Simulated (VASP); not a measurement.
# La5Br2Cl2O4 (a cell with a defect): single point with PBE+D3(BJ)

The system is La5Br2Cl2O4 (a cell with a defect).

```
La Br Cl O
1.0
    -4.14308   -4.14308    0.00000
     4.14308   -4.14308    0.00000
     0.00000    0.00000    7.30544
La Br Cl O
5 2 2 4
Cartesian
  0.1202 -4.1680 1.2443
  2.0699 -1.8836 6.2012
  -0.1232 -0.0248 1.2442
  -2.0730 -2.2842 6.4229
  2.0705 -4.5963 4.3664
  2.0703 -2.0635 2.8300
  -2.0731 -2.2645 2.2988
  -0.4894 -3.8539 4.6985
  0.4873 0.2891 4.6981
  2.0701 -4.0897 7.1955
  0.0955 -2.0669 7.3986
  -2.0730 -4.2550 7.6059
  -0.0983 -6.2099 7.3983
```

| Item | Value |
| --- | --- |
| Program | VASP 6.6.1 |
| Task | single point |
| Functional | PBE |
| Dispersion | D3(BJ) |
| Potentials or basis | VASP PAW PBE potentials, release 64 (La, Br, Cl, O) |
| Cutoff | 520 eV |
| k mesh | 2 × 2 × 2 |
| Occupations | gaussian, width 0.05 eV |
| Spin | collinear spin |
| Starting moments | [0.0, 0.0, 0.0, 0.0, 1.0, 0.0, 0.0, 0.0, 0.0, 0.0, 0.0, 0.0, 0.0] μB |
| Dipole correction | no |
| Further INCAR settings | ALGO = Normal; EDIFF = 1e-07; NBANDS = 70 |

```yaml
Pressure: 10.3 GPa
Largest_force: 0.022 eV/Å
Net_moment: 0.75 μB per cell
Site_moments: La +0.05, +0.02, +0.23 (each value once); Br +0.01; Cl +0.01; O +0.01, +0.00 (each value once) μB
Valence_electrons_inside_the_program's_atomic_spheres: La 8.65, 8.73, 8.93, 9.01 (each value once); Br 4.92, 5.00; Cl 5.17; O 5.02, 5.05, 5.07 (each value once)
Dispersion_energy_per_atom: -0.330 eV
```

Forces on the atoms (eV/Å):
```
La   0.001  0.004 -0.006
La   0.000  0.009  0.018
La  -0.001  0.004 -0.006
La   0.000 -0.002 -0.011
La   0.000 -0.022  0.001
Br   0.000 -0.001  0.003
Br   0.000  0.007  0.004
Cl   0.001  0.000  0.008
Cl  -0.001 -0.001  0.009
O    0.000  0.008 -0.002
O    0.005  0.004 -0.001
O    0.000 -0.014 -0.016
O   -0.005  0.004 -0.001
```

Stress tensor (GPa, compression positive):
```
 8.94  0.00  0.00
 0.00 11.99  1.97
 0.00  1.97  9.95
```

Levels at points of the mesh, in eV from the Fermi level:
Spin up:
| k point | band 52 | band 53 | band 54 | band 55 | band 56 | band 57 |
| --- | --- | --- | --- | --- | --- | --- |
| (0.00, 0.00, 0.00) | -4.04 | -0.43 | 0.04 | 0.32 | 0.44 | 0.55 |
| (0.50, 0.00, 0.00) | -3.99 | -0.59 | -0.18 | 0.23 | 0.66 | 0.77 |
| (0.00, 0.50, 0.00) | -3.99 | -0.59 | -0.18 | 0.23 | 0.66 | 0.77 |
| (0.50, 0.50, 0.00) | -4.24 | -0.69 | -0.54 | 0.36 | 0.44 | 0.67 |
| (0.00, 0.00, 0.50) | -4.15 | -0.22 | -0.04 | 0.28 | 0.74 | 0.78 |
| (0.50, 0.00, 0.50) | -4.04 | -0.46 | -0.17 | 0.31 | 0.63 | 0.79 |
| (0.00, 0.50, 0.50) | -4.04 | -0.46 | -0.17 | 0.31 | 0.63 | 0.79 |
| (0.50, 0.50, 0.50) | -4.30 | -0.64 | -0.47 | 0.40 | 0.40 | 0.69 |
Spin down:
```
           k point  band 49  band 50  band 51  band 52  band 53  band 54  band 55  band 56  band 57  band 58
(0.00, 0.00, 0.00)    -4.23    -4.17    -4.09    -4.02    -0.16     0.29     0.44     0.61     0.66     0.87
(0.50, 0.00, 0.00)    -4.67    -4.21    -4.13    -3.98    -0.37     0.13     0.39     0.80     0.84     0.93
(0.00, 0.50, 0.00)    -4.67    -4.21    -4.13    -3.98    -0.37     0.13     0.39     0.80     0.84     0.93
(0.50, 0.50, 0.00)    -4.54    -4.53    -4.37    -4.23    -0.41    -0.35     0.53     0.61     0.80     0.93
(0.00, 0.00, 0.50)    -4.39    -4.24    -4.23    -4.14     0.11     0.18     0.38     0.86     0.91     1.00
(0.50, 0.00, 0.50)    -4.30    -4.23    -4.15    -4.03    -0.25     0.18     0.46     0.75     0.91     1.01
(0.00, 0.50, 0.50)    -4.30    -4.23    -4.14    -4.03    -0.25     0.18     0.46     0.75     0.91     1.01
(0.50, 0.50, 0.50)    -4.57    -4.50    -4.32    -4.29    -0.42    -0.12     0.53     0.56     0.75     1.07
```

Wall time 8.5 min on 1 thread of Intel(R) Xeon(R) 6975P-C (Granite Rapids), with other jobs on the host, peak memory 0.58 GiB.

Caveat: the k points lie up to 0.54 Å⁻¹ apart; a moment this small can come from the mesh or the smearing; spin-orbit coupling is left out, which moves the levels of the heavy elements.
